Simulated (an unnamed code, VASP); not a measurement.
## One calculation of Al3Pd, two programs

The input INCAR:

```
PREC = Accurate ; ENCUT = 500
EDIFF = 1E-6 ; ISMEAR = 0
SIGMA = 0.1 ; LREAL = F
LASPH = T ; NELM = 120
ALGO = Normal ; ISIF = 2
LWAVE = F ; LCHARG = F
GGA = PE ; NBANDS = 18
GGA_COMPAT = F
```

Contents of KPOINTS:

```
regular mesh
0
Gamma
  2 2 2
```

The input POSCAR:

```
Al3Pd
1.0
    4.0261111134     -0.0217623859     -0.0221883929
   -0.0217623859      3.9215980308      0.0236666339
   -0.0221883929      0.0236666339      3.9853406024
Al Pd
3 1
Direct
   -0.0134905822      0.5110067534      0.5066749913
    0.5104671937      0.0047700051      0.4980923938
    0.4691234100      0.5057713553      0.0056699637
    0.0094450547     -0.0011650214      0.0071644243
```

Input for the unnamed code:

```yaml
crystal:
  lattice:
    - [4.0261111134, -0.0217623859, -0.0221883929]
    - [-0.0217623859, 3.9215980308, 0.0236666339]
    - [-0.0221883929, 0.0236666339, 3.9853406024]
  atoms:
    - { symbol: Al, position: [-0.0134905822, 0.5110067534, 0.5066749913] }
    - { symbol: Al, position: [0.5104671937, 0.0047700051, 0.4980923938] }
    - { symbol: Al, position: [0.46912341, 0.5057713553, 0.0056699637] }
    - { symbol: Pd, position: [0.0094450547, -0.0011650214, 0.0071644243] }
basis:
  ecutwfc: 420
kpoints:
  mp_grid: { grid: [2, 2, 2] }
hamiltonian:
  xc: pbe
scf:
  occupations: { method: gaussian, width: 0.1 }
output:
  forces: true
  stress: true
  eigenvalues: true
```

Change from the starting cell: kmesh displaced: [2, 2, 2] Gamma-centred.

Alike in both runs: task single point; functional PBE; k mesh 2 × 2 × 2; occupations gaussian, width 0.1 eV; no spin polarisation.

|  | VASP | unnamed code |
| --- | --- | --- |
| version | VASP 6.6.1 | unnamed code |
| potentials or method | VASP PAW PBE potentials, release 64 (Al, Pd), cutoff 500 eV | scalar-relativistic, plane waves, PAW |
| valence electrons in the cell | 19 | 27 |

```csv
,VASP,unnamed code,unnamed code less VASP
gap on the k mesh at the Fermi level (eV),none,none,-
pressure (GPa),-2.4,-2.4,+0.04
"traceless stress, the component that is largest in VASP (GPa)",-8.91,-8.88,+0.025
rms of the force components (eV/Å),0.147,0.143,-0.0030
```

Atom by atom the forces differ by 0.004 eV/Å (rms over components). A gap of «none» marks a metal or a gap that the smearing closes. VASP's potentials hold 19 valence electrons a cell and the unnamed code's 27, so a difference there can come from the potentials and not from the codes.

The k mesh is coarse, so the values compare programs but aren't converged.
